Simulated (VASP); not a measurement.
P:

```
P
1.0
     1.65545   -5.15950    0.00000
     1.65545    5.15950    0.00000
     0.00000    0.00000    4.44651
P
4
Direct
  0.89573 0.10427 0.07750
  0.60427 0.39573 0.57750
  0.10427 0.89573 0.92250
  0.39573 0.60427 0.42250
```

This cell differs from its parent crystal: z stretched by +3 %.

```yaml
Program: VASP 6.6.1
Task: relaxation of the atoms
Functional: PBE
Potentials_or_basis: VASP PAW PBE potentials, release 64 (P)
Cutoff: 520 eV
k_mesh: 15 × 15 × 11
Occupations: fermi-dirac, width 0.05 eV
Spin: no spin polarisation
```

At the start: pressure -0.1 GPa; volume 18.99 Å³/atom.

Question: Where does the relaxation end?

Answer: Over 5 steps the energy falls by 5.8 meV/atom at a fixed cell; space group Cmce (No. 64, to 0.1 Å) before and after.

The path:
| step | energy change (eV) | largest force (eV/Å) | pressure (GPa) |
| --- | --- | --- | --- |
| 1 | 0.0000 | 0.4568 | -0.15 |
| 2 | -0.0218 | 0.0930 | 1.04 |
| 3 | -0.0220 | 0.0943 | 1.15 |
| 4 | -0.0230 | 0.0214 | 1.37 |
| 5 | -0.0231 | 0.0027 | 1.44 |

Final structure:
```yaml
crystal:
  lattice:
    - [1.65545, -5.15950, 0.00000]
    - [1.65545, 5.15950, 0.00000]
    - [0.00000, 0.00000, 4.44651]
  atoms:
    - { symbol: P, position: [0.89689, 0.10311, 0.08257] }
    - { symbol: P, position: [0.60311, 0.39689, 0.58257] }
    - { symbol: P, position: [0.10311, 0.89689, 0.91743] }
    - { symbol: P, position: [0.39689, 0.60311, 0.41743] }
```

Caveat: the cell differs from its parent crystal (z stretched by +3 %).

Cost: the PBE relaxation behind this (4 atoms in its input) took 5.9 min of wall time on 4 MPI ranks of Intel Xeon Platinum 8488C (Sapphire Rapids). Command: `mpirun -np 4 vasp_std > vasp.out`. The host was shared, so the time is rough.
